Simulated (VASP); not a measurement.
The system is CeC.

```
CELL_PARAMETERS angstrom
0.00000 2.59607 2.59607
2.59607 0.00000 2.59607
2.59607 2.59607 0.00000
ATOMIC_POSITIONS crystal
Ce 0.00000 0.00000 0.00000
C 0.50000 0.50000 0.50000
```

Base run:

- Program: VASP 6.6.1
- Functional: PBE
- Potentials or basis: VASP PAW PBE potentials, release 64 (Ce, C)
- Cutoff: 600 eV
- k mesh: 7 × 7 × 7
- Occupations: fermi-dirac, width 0.05 eV
- Spin: collinear spin, ferromagnetic start
- Starting moments: [1.5, 0.0] μB
- Fixed moment: 1.5 μB

Its results: pressure 0.8 GPa; site moments Ce +0.79; C +0.22 μB.

The run is repeated on the same cell with these changes: fixed moment from 1.5 μB to 0.2 μB; moments at the start from [1.5, 0.0] to [0.2, 0.0]. What comes out?

Pressure 0.2 GPa; site moments Ce +0.10; C +0.02 μB.

Caveats: the magnetic or orbital state may not be the lowest; the total moment is fixed, so each spin has its own Fermi level and the state may be an excited one.

Cost: of two timed runs behind this (PBE single point; inputs of 2 atoms), the shorter took 46 s of wall time and the longer 48 s, on one MPI rank of Intel Xeon (Emerald Rapids) or Intel Xeon 8481C. Launch command: `mpirun -np 1 vasp_std > vasp.out`. The hosts were shared with other jobs, which can slow a run.
